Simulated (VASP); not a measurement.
# Li (Im-3m) in VASP: notebook

Runs on Li. Level: PBEsol. Tasks: single point.

Program: VASP 6.6.1. These are calculated values, not measurements. Logs are shortened: lines on timing, memory, paths and dates and some standing lists are left out, and cuts for length are marked.

## 1. The cell of the first run

Symmetry: Im-3m, No. 229, cubic system. Conventional cell: a = 2.922 Å, b = 2.922 Å, c = 2.922 Å, α = 90.00°, β = 90.00°, γ = 90.00°. Within 3.3 Å of Li (site symmetry m-3m) lie 14 Li at 2.53 to 2.92 Å.

## 2. Single point, PBEsol

Contents of INCAR:

```
SYSTEM = Li
ALGO     = Normal         ! electronic algorithm
EDIFF    = 1E-6           ! SCF threshold, eV
ENCUT    = 750            ! plane-wave cutoff, eV
GGA      = PS             ! functional
GGA_COMPAT= .False.      
ISIF     = 2              ! what is computed and relaxed
ISMEAR   = 0              ! smearing method
LASPH    = .True.         ! aspherical terms in the spheres
LCHARG   = .False.        ! write CHGCAR
LREAL    = .False.        ! projectors in reciprocal space
LWAVE    = .False.        ! write WAVECAR
NBANDS   = 8              ! bands
NELM     = 120            ! most SCF steps
PREC     = Accurate       ! precision mode
SIGMA    = 0.1            ! smearing width, eV
```

Contents of KPOINTS:

```
k-points
0
Gamma
  18 18 18
  0 0 0
```

Contents of POSCAR:

```
Li
1.0
   -1.4610582192      1.4610582192      1.4610582192
    1.4610582192     -1.4610582192      1.4610582192
    1.4610582192      1.4610582192     -1.4610582192
Li
1
Direct
    0.0000000000      0.0000000000      0.0000000000
```

Potentials or basis: VASP PAW PBE potentials, release 64 (Li_sv).

On the command line:

```bash
$ cat potpaw_PBE.64/Li_sv/POTCAR > POTCAR
$ mpirun -np 1 vasp_std > vasp.out
```

OUTCAR:

```text
SYSTEM = Li
   EDIFF = 1E-6
   ENCUT = 750
   GGA = PS
   ISIF = 2
   ISMEAR = 0
   LASPH = .True.
   LREAL = .False.
   NELM = 120
   PREC = Accurate

 ion  position               nearest neighbor table
   1  0.000  0.000  0.000-

  LATTYP: Found a body centered cubic cell.
 ALAT       =     2.9221164384

  Lattice vectors:

 A1 = (  -1.4610582192,   1.4610582192,   1.4610582192)
 A2 = (   1.4610582192,  -1.4610582192,   1.4610582192)
 A3 = (   1.4610582192,   1.4610582192,  -1.4610582192)

Analysis of symmetry for initial positions (statically):
=====================================================================
 Subroutine PRICEL returns:
 Original cell was already a primitive cell.

 Routine SETGRP: Setting up the symmetry group for a
 body centered cubic supercell.

 Subroutine GETGRP returns: Found 48 space group operations
 (whereof 48 operations were pure point group operations)
 out of a pool of 48 trial point group operations.

The static configuration has the point symmetry O_h .

Analysis of symmetry for dynamics (positions and initial velocities):
=====================================================================
 Subroutine PRICEL returns:
 Original cell was already a primitive cell.

 Routine SETGRP: Setting up the symmetry group for a
 body centered cubic supercell.

 Subroutine GETGRP returns: Found 48 space group operations
 (whereof 48 operations were pure point group operations)
 out of a pool of 48 trial point group operations.

The dynamic configuration has the point symmetry O_h .

 Subroutine INISYM returns: Found 48 space group operations
 (whereof 48 operations are pure point group operations),
 and found     1 'primitive' translations

----------------------------------------------------------------------------------------

                                     Primitive cell

  volume of cell :      12.4756

  direct lattice vectors                    reciprocal lattice vectors
    -1.461058219  1.461058219  1.461058219     0.000000000  0.342217711  0.342217711
     1.461058219 -1.461058219  1.461058219     0.342217711  0.000000000  0.342217711
     1.461058219  1.461058219 -1.461058219     0.342217711  0.342217711  0.000000000

  length of vectors
     2.530627068  2.530627068  2.530627068     0.483968929  0.483968929  0.483968929

  position of ions in fractional coordinates (direct lattice)
     0.000000000  0.000000000  0.000000000

  ion indices of the primitive-cell ions
   primitive index   ion index
                 1           1

----------------------------------------------------------------------------------------

 KPOINTS: k-points

Automatic generation of k-mesh.
 Grid dimensions read from file:
 generate k-points for:   18   18   18

 Generating k-lattice:

  Cartesian coordinates                     Fractional coordinates (reciprocal lattice)
     0.000000000  0.019012095  0.019012095     0.055555556  0.000000000  0.000000000
     0.019012095  0.000000000  0.019012095     0.000000000  0.055555556  0.000000000
     0.019012095  0.019012095  0.000000000     0.000000000  0.000000000  0.055555556

  Length of vectors
     0.026887163  0.026887163  0.026887163

  Shift w.r.t. Gamma in fractional coordinates (k-lattice)
     0.000000000  0.000000000  0.000000000

 Subroutine IBZKPT returns following result:
 ===========================================

 Found    195 irreducible k-points:

 Following reciprocal coordinates:
            Coordinates               Weight
  0.000000  0.000000  0.000000      1.000000
  0.055556  0.000000  0.000000     12.000000
  0.111111  0.000000  0.000000     12.000000
  0.166667  0.000000  0.000000     12.000000
  0.222222  0.000000  0.000000     12.000000
  0.277778  0.000000  0.000000     12.000000
[... 16 lines left out ...]
  0.333333  0.111111  0.000000     48.000000
  0.388889  0.111111  0.000000     48.000000
 [... further k-points ...]
   k-points           NKPTS =    195   k-points in BZ     NKDIM =    195   number of bands    NBANDS=      8
   number of dos      NEDOS =    301   number of ions     NIONS =      1
   total plane-waves  NPLWV =  13824
   dimension x,y,z NGX =    24 NGY =   24 NGZ =   24
   dimension x,y,z NGXF=    48 NGYF=   48 NGZF=   48
   ions per type =               1
   NGX,Y,Z   is equivalent  to a cutoff of  15.77, 15.77, 15.77 a.u.
   NGXF,Y,Z  is equivalent  to a cutoff of  31.53, 31.53, 31.53 a.u.
 SYSTEM =  Li
   PREC   = accura    normal or accurate (medium, high low for compatibility)
   ISTART =      0    job   : 0-new  1-cont  2-samecut
   ICHARG =      2    charge: 1-file 2-atom 10-const
   ISPIN  =      1    spin polarized calculation?
   LNONCOLLINEAR =      F non collinear calculations
   LSORBIT =      F    spin-orbit coupling
   LASPH  =      T    aspherical Exc in radial PAW
   ENCUT  =  750.0 eV  55.12 Ry    7.42 a.u.   5.65  5.65  5.65*2*pi/ulx,y,z
   NELM   =    120;   NELMIN=  2; NELMDL= -5     # of ELM steps
   EDIFF  = 0.1E-05   stopping-criterion for ELM
   LREAL  =      F    real-space projection
   EDIFFG = 0.1E-04   stopping-criterion for IOM
   NSW    =      0    number of steps for IOM
   IBRION =     -1    ionic relax: 0-MD 1-quasi-New 2-CG
   NFREE  =      0    steps in history (QN), initial steepest desc. (CG)
   ISIF   =      2    stress and relaxation
   ISYM   =      2    0-nonsym 1-usesym 2-fastsym
   POTIM  = 0.5000    time-step for ionic-motion
   TEBEG  =    0.0;   TEEND  =   0.0 temperature during run
   PSTRESS=    0.0 pullay stress
   NELECT =       3.0000    total number of electrons
   NUPDOWN=      -1.0000    fix difference up-down
   EMIN   =  10.00;   EMAX   =-10.00  energy-range for DOS
   EFERMI =   0.00;   METHOD = LEGACY
   ISMEAR =     0;   SIGMA  =   0.10  broadening in eV -4-tet -1-fermi 0-gaus
   EFERMI_NEDOS =   21; number of points for ismear=-14 and -15
   IALGO  =     38    algorithm
   IMIX   =      4    mixing-type and parameters
     AMIX     =   0.40;   BMIX     =  1.00
     AMIX_MAG =   1.60;   BMIX_MAG =  1.00
  volume/ion in A,a.u.               =      12.48        84.19
  Fermi-wavevector in a.u.,A,eV,Ry     =   1.018031  1.923800 14.100907  1.036387
  Thomas-Fermi vector in A             =   2.151466
   LORBIT       =      0    0 simple, 1 ext, 2 COOP (PROOUT), +10 PAW based schemes
   GGA     = PS    functional components
   LHFCALC =     F    Hartree Fock is set to
   AEXX    =    0.0000 exact exchange contribution
   IVDW    =     0    specifies the selected vdW correction
   LEPSILON=     F    determine dielectric tensor
   LRPA    =     F    only Hartree local field effects (RPA)
 non-spin polarized calculation
 Gauss-broadening in eV      SIGMA  =   0.10
  energy-cutoff  :      750.00
  volume of cell :       12.48
 maximum number of plane-waves:       603
   NGX = 11   NGY = 11   NGZ = 11

 number of electron       3.0000001 magnetization

 Free energy of the ion-electron system (eV)
  ---------------------------------------------------
  ext. energy  EPLUGINS =         0.00000000
  ---------------------------------------------------
  free energy    TOTEN  =        -1.71589613 eV

  energy without entropy =       -1.71301156  energy(sigma->0) =       -1.71445384

 E-fermi :   2.2949     XC(G=0):  -8.3189

 val. band max:        2.2855426616   @ k =  -0.3333   0.4444   0.1111
 cond. band min:       2.3118873031   @ k =   0.2778   0.2222  -0.0000
 fundamental gap:      0.0263446415
 Fermi energy:         2.2948587599

 k-point     1 :       0.0000    0.0000    0.0000
  band No.  band energies     occupation
      1     -42.9386      2.00000
      2      -1.7684      2.00000
      3      22.7357      0.00000
      4      22.7357      0.00000
      5      22.7357      0.00000
      6      28.7942      0.00000
      7      28.7943      0.00000
      8      28.7943      0.00000

 k-point     2 :       0.0556    0.0000    0.0000
  band No.  band energies     occupation
      1     -42.9350      2.00000
      2      -1.7034      2.00000
      3      22.1705      0.00000
      4      22.2778      0.00000
      5      22.5737      0.00000
      6      27.3375      0.00000
      7      27.5898      0.00000
      8      29.0651      0.00000

 k-point     3 :       0.1111    0.0000    0.0000
  band No.  band energies     occupation
      1     -42.9244      2.00000
      2      -1.5088      2.00000
      3      20.4561      0.00000
      4      21.2781      0.00000
      5      22.1098      0.00000
      6      26.0354      0.00000
      7      26.0455      0.00000
      8      28.5190      0.00000

 k-point     4 :       0.1667    0.0000    0.0000
  band No.  band energies     occupation
      1     -42.9083      2.00000
      2      -1.1829      2.00000
      3      18.0920      0.00000
      4      20.1773      0.00000
      5      21.4359      0.00000
      6      24.6484      0.00000
      7      25.5894      0.00000
      8      28.4932      0.00000

 k-point     5 :       0.2222    0.0000    0.0000
  band No.  band energies     occupation
      1     -42.8885      2.00000
      2      -0.7243      2.00000
      3      15.6314      0.00000
      4      19.1579      0.00000
      5      20.6906      0.00000
      6      23.4654      0.00000
      7      25.5505      0.00000
      8      28.8889      0.00000

 k-point     6 :       0.2778    0.0000    0.0000
  band No.  band energies     occupation
      1     -42.8674      2.00000
      2      -0.1343      2.00000
      3      13.3011      0.00000
      4      18.2881      0.00000
      5      19.9881      0.00000
      6      22.4944      0.00000
      7      25.7468      0.00000
      8      29.6061      0.00000

 k-point     7 :       0.3333    0.0000    0.0000
  band No.  band energies     occupation
      1     -42.8476      2.00000
      2       0.5721      2.00000
      3      11.1984      0.00000
      4      17.5963      0.00000
      5      19.3979      0.00000
      6      21.7378      0.00000
      7      26.0865      0.00000
      8      30.5688      0.00000
[... 133 lines left out ...]
 k-point    20 :       0.1667    0.1111    0.0000
  band No.  band energies     occupation
      1     -42.8808      2.00000
      2      -0.5213      2.00000
      3      15.4839      0.00000
      4      17.5199      0.00000
      5      19.5424      0.00000
      6      25.2648      0.00000
      7      25.7508      0.00000
      8      29.2427      0.00000

 k-point    21 :       0.2222    0.1111    0.0000
  band No.  band energies     occupation
      1     -42.8610      2.00000
      2       0.0771      2.00000
      3      13.2195      0.00000
      4      16.6596      0.00000
      5      18.7966      0.00000
      6      25.1440      0.00000
      7      25.6496      0.00000
      8      30.0257      0.00000

 k-point    22 :       0.2778    0.1111    0.0000
  band No.  band energies     occupation
      1     -42.8424      2.00000
      2       0.7984      2.00000
      3      11.1364      0.00000
      4      15.9905      0.00000
      5      18.1865      0.00000
      6      24.7179      0.00000
      7      26.0064      0.00000
      8      30.9670      0.00000

 k-point    23 :       0.3333    0.1111    0.0000
  band No.  band energies     occupation
      1     -42.8272      2.00000
      2       1.5994      2.00000
      3       9.3378      0.00000
      4      15.5093      0.00000
      5      17.7372      0.00000
      6      24.3375      0.00000
      7      26.5054      0.00000
      8      31.9611      0.00000

 k-point    24 :       0.3889    0.1111    0.0000
  band No.  band energies     occupation
      1     -42.8173      2.00000
      2       2.3460      0.46971
      3       7.9843      0.00000
      4      15.2190      0.00000
      5      17.4628      0.00000
      6      24.0920      0.00000
      7      26.9584      0.00000
      8      32.8990      0.00000

 [... further k-points ...]

------------------------ aborting loop because EDIFF is reached ----------------------------------------

  FORCE on cell =-STRESS in cart. coord.  units (eV):
  Direction    XX          YY          ZZ          XY          YZ          ZX
  --------------------------------------------------------------------------------------
  -------------------------------------------------------------------------------------
  Total        1.1399121      1.1399121      1.1399121     -0.0000000     -0.0000000      0.0000000
  in kB      146.3926902    146.3926902    146.3926902     -0.0000000     -0.0000000      0.0000000
  external PRESSURE =     146.3926902 kB  Pullay stress =       0.0000000 kB

 VOLUME and BASIS-vectors are now :
 -----------------------------------------------------------------------------
  energy-cutoff  :      750.00
  volume of cell :       12.48
      direct lattice vectors                 reciprocal lattice vectors
    -1.461058219  1.461058219  1.461058219     0.000000000  0.342217711  0.342217711
     1.461058219 -1.461058219  1.461058219     0.342217711  0.000000000  0.342217711
     1.461058219  1.461058219 -1.461058219     0.342217711  0.342217711  0.000000000

 POSITION                                       TOTAL-FORCE (eV/Angst)
 -----------------------------------------------------------------------------------
      0.00000      0.00000      0.00000        -0.000000     -0.000000      0.000000
 -----------------------------------------------------------------------------------
    total drift:                                0.000000      0.000000     -0.000000

  FREE ENERGIE OF THE ION-ELECTRON SYSTEM (eV)
  ---------------------------------------------------
  free  energy   TOTEN  =        -1.7158961251 eV

  energy  without entropy=       -1.7130115626  energy(sigma->0) =       -1.71445384
```

Run time: 26 s. Hardware: 1 thread of Intel Xeon (Emerald Rapids), shared host; peak memory 0.15 GiB.

Results:

| Quantity | Value |
| --- | --- |
| Free energy | -1.7159 eV |
| Pressure | 14.6 GPa |
| Band gap on the k mesh | zero (an odd number of electrons rules out a gap without spin polarisation) |

Caveat: the cell stands under pressure; the PAW data sets were made with another functional, which shifts forces and pressure a little.

## 3. Single point, PBEsol

This run uses another cell than the first one, of 18.13 Å³/atom.

Contents of INCAR:

```
PREC = Accurate ; ENCUT = 750
EDIFF = 1E-6 ; ISMEAR = 0
SIGMA = 0.1 ; LREAL = False
LASPH = True ; NELM = 120
ALGO = Normal ; ISIF = 2
LWAVE = False ; LCHARG = False
GGA = PS ; NBANDS = 8
GGA_COMPAT = False
```

Contents of KPOINTS:

```
regular mesh
0
Gamma
  18 18 18
```

Contents of POSCAR:

```
Li
1.0
   -1.6550411820      1.6550411820      1.6550411820
    1.6550411820     -1.6550411820      1.6550411820
    1.6550411820      1.6550411820     -1.6550411820
Li
1
Direct
    0.0000000000      0.0000000000      0.0000000000
```

Potentials or basis: VASP PAW PBE potentials, release 64 (Li_sv).

On the command line:

```bash
$ cat potpaw_PBE.64/Li_sv/POTCAR > POTCAR
$ mpirun -np 1 vasp_std > vasp.out
```

Run time: 23 s. Hardware: 1 thread of Intel Xeon (Emerald Rapids), shared host; peak memory 0.17 GiB.

The run converged. Its results:

| Quantity | Value |
| --- | --- |
| Free energy | -1.9574 eV |
| Pressure | 1.7 GPa |
| Band gap on the k mesh | zero (an odd number of electrons rules out a gap without spin polarisation) |

Levels at points of the mesh, in eV from the Fermi level:
```
           k point  band 1  band 2  band 3  band 4
(0.00, 0.00, 0.00)  -45.72   -3.71   15.82   15.82
(0.50, 0.00, 0.00)  -45.69    0.21    3.64   11.19
(0.50, 0.50, 0.50)  -45.67    5.93    5.93    5.93
```

Caveat: the PAW data sets were made with another functional, which shifts forces and pressure a little.

## 4. Single point, PBEsol

This run uses another cell than the first one, of 14.71 Å³/atom.

Contents of INCAR:

```
SYSTEM = Li
PREC = Accurate
ENCUT = 750
EDIFF = 1E-6
ISMEAR = 0
SIGMA = 0.1
LREAL = .FALSE.
LASPH = .TRUE.
NELM = 120
ALGO = Normal
ISIF = 2
LWAVE = .FALSE.
LCHARG = .FALSE.
GGA = PS
NBANDS = 8
GGA_COMPAT = .FALSE.
```

Contents of KPOINTS:

```
regular mesh
0
G
  16 16 16
  0 0 0
```

Contents of POSCAR:

```
Li
1.0
   -1.5436759240      1.5436759240      1.5436759240
    1.5436759240     -1.5436759240      1.5436759240
    1.5436759240      1.5436759240     -1.5436759240
Li
1
Direct
    0.0000000000      0.0000000000      0.0000000000
```

On the command line:

```bash
$ cat potpaw_PBE.64/Li_sv/POTCAR > POTCAR
$ mpirun -np 1 vasp_std > vasp.out
```

Wall time 13 s (1 thread of Intel Xeon 8481C, shared host); peak memory 0.14 GiB.

It converged, with:

```yaml
Free_energy: -1.8658 eV
Pressure: 7.3 GPa
Band_gap_on_the_k_mesh: zero (an odd number of electrons rules out a gap without spin polarisation)
```

Levels at points of the mesh, in eV from the Fermi level:
| k point | band 1 | band 2 | band 3 | band 4 | band 5 |
| --- | --- | --- | --- | --- | --- |
| (0.00, 0.00, 0.00) | -45.41 | -3.93 | 18.28 | 18.28 | 18.28 |
| (0.50, 0.00, 0.00) | -45.34 | 0.15 | 4.48 | 12.90 | 14.64 |
| (0.50, 0.50, 0.50) | -45.30 | 6.79 | 6.79 | 6.79 | 9.35 |

Caveat: the cell stands under pressure; the PAW data sets were made with another functional, which shifts forces and pressure a little.

## 5. Single point, PBEsol

This run uses another cell than the first one, of 16.16 Å³/atom.

Contents of INCAR:

```
PREC = Accurate
ENCUT = 750
EDIFF = 1E-6
ISMEAR = 0
SIGMA = 0.1
LREAL = False
LASPH = True
NELM = 120
ALGO = Normal
ISIF = 2
LWAVE = False
LCHARG = True
GGA = PS
LELF = True
LVHAR = True
NBANDS = 8
GGA_COMPAT = False
```

Contents of KPOINTS:

```
Automatic mesh
0
Gamma
  18 18 18
```

Contents of POSCAR:

```
Li
1.0
   -1.5927575114      1.5927575114      1.5927575114
    1.5927575114     -1.5927575114      1.5927575114
    1.5927575114      1.5927575114     -1.5927575114
Li
1
Direct
    0.0000000000      0.0000000000      0.0000000000
```

On the command line:

```bash
$ cat potpaw_PBE.64/Li_sv/POTCAR > POTCAR
$ mpirun -np 1 vasp_std > vasp.out
```

It took 22 s on 1 thread of Intel Xeon 8481C, shared host; peak memory 0.17 GiB.

Results (log left out):

```yaml
Free_energy: -1.9198 eV
Pressure: 4.3 GPa
Band_gap_on_the_k_mesh: zero (an odd number of electrons rules out a gap without spin polarisation)
```

Levels at points of the mesh, in eV from the Fermi level:
```
           k point  band 1  band 2  band 3  band 4  band 5
(0.00, 0.00, 0.00)  -45.55   -3.84   17.13   17.13   17.13
(0.50, 0.00, 0.00)  -45.50    0.18    4.08   12.10   13.76
(0.50, 0.50, 0.50)  -45.47    6.39    6.39    6.39    8.85
```

Caveat: the cell stands under pressure; the PAW data sets were made with another functional, which shifts forces and pressure a little.

## 6. Overview

| cell | k mesh | gap on the mesh (eV) | pressure (GPa) |
| --- | --- | --- | --- |
| a = 2.531 Å, angles 109.5°, 1 atom | 18 × 18 × 18 | none | 14.6 |
| a = 2.867 Å, angles 109.5°, 1 atom | 18 × 18 × 18 | none | 1.7 |
| a = 2.674 Å, angles 109.5°, 1 atom | 16 × 16 × 16 | none | 7.3 |
| a = 2.759 Å, angles 109.5°, 1 atom | 18 × 18 × 18 | none | 4.3 |

Alike in all rows: task single point; level PBEsol; potentials or basis VASP PAW PBE potentials, release 64 (Li_sv); no spin polarisation; cutoff (eV) 750; smearing gaussian 0.1 eV.

Caveats: the PAW data sets were made with another functional, which shifts forces and pressure a little; the cell stands under pressure (at least some runs).

Absolute energies hang on the potentials; compare differences alone.

The gap in the log of VASP goes by the Fermi energy; the results here count the filled bands.